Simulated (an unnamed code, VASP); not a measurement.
**Cu: VASP beside the unnamed code**

The input INCAR:

```
PREC = Accurate
ENCUT = 820
EDIFF = 1E-6
ISMEAR = 0
SIGMA = 0.15
LREAL = F
LASPH = T
NELM = 120
ALGO = Normal
ISIF = 2
LWAVE = F
LCHARG = F
GGA = PE
NBANDS = 16
GGA_COMPAT = F
```

KPOINTS

```
Automatic mesh
0
Gamma
  24 24 24
```

The input POSCAR:

```
Cu
1.0
    0.0000000000      1.9559995787      1.8106688100
    1.9559995787      0.0000000000      1.8106688100
    1.9559995787      1.9559995787      0.0000000000
Cu
1
Direct
    0.0000000000      0.0000000000      0.0000000000
```

Input for the unnamed code:

```yaml
crystal:
  lattice:
    - [0.0, 1.9559995787, 1.81066881]
    - [1.9559995787, 0.0, 1.81066881]
    - [1.9559995787, 1.9559995787, 0.0]
  atoms:
    - { symbol: Cu, position: [0.0, 0.0, 0.0] }
basis:
  ecutwfc: 520.0
kpoints:
  mp_grid: { grid: [24, 24, 24] }
hamiltonian:
  xc: pbe
  pseudopotentials: { kind: paw, paw: { folder: soft_1 } }
scf:
  occupations: { method: gaussian, width: 0.15 }
output:
  forces: true
  stress: true
  eigenvalues: true
```

Alike in both runs: task single point; functional PBE; k mesh 24 × 24 × 24; occupations gaussian, width 0.15 eV; no spin polarisation.

```csv
,VASP,unnamed code
version,VASP 6.6.1,unnamed code
potentials or method,"VASP PAW PBE potentials, release 64 (Cu_sv_GW)","scalar-relativistic, plane waves, PAW"
plane-wave cutoff (eV),820,520
valence electrons in the cell,19,19
```

|  | VASP | unnamed code | unnamed code less VASP |
| --- | --- | --- | --- |
| gap on the k mesh at the Fermi level (eV) | none | none | - |
| pressure (GPa) | -14.5 | -14.2 | +0.21 |
| traceless stress, the component that is largest in VASP (GPa) | 1.35 | 1.35 | -0.004 |

A gap of «none» marks a metal or a gap that the smearing closes. The functional is the same, so the differences come from potentials, cutoffs and numerics.

Run times:

|  | VASP | unnamed code |
| --- | --- | --- |
| wall time | not given | 30 s |
| run on | 1 core | 1 thread |
| processor | AMD EPYC 7R43 (Zen 3) | Arm Neoverse N1 |
| launch command | `mpirun -np 1 vasp_std > vasp.out` | `dft run input.yaml --threads 1 --pin off --max-ram 2048MiB --backend cpu --events-out ev --progress --plain --runs-dir out` |

Each time is that of a single run on a host shared with other jobs, which can slow it. A run may also have computed things that aren't shown. The unnamed code was a development build. These times show the scale of the cost.
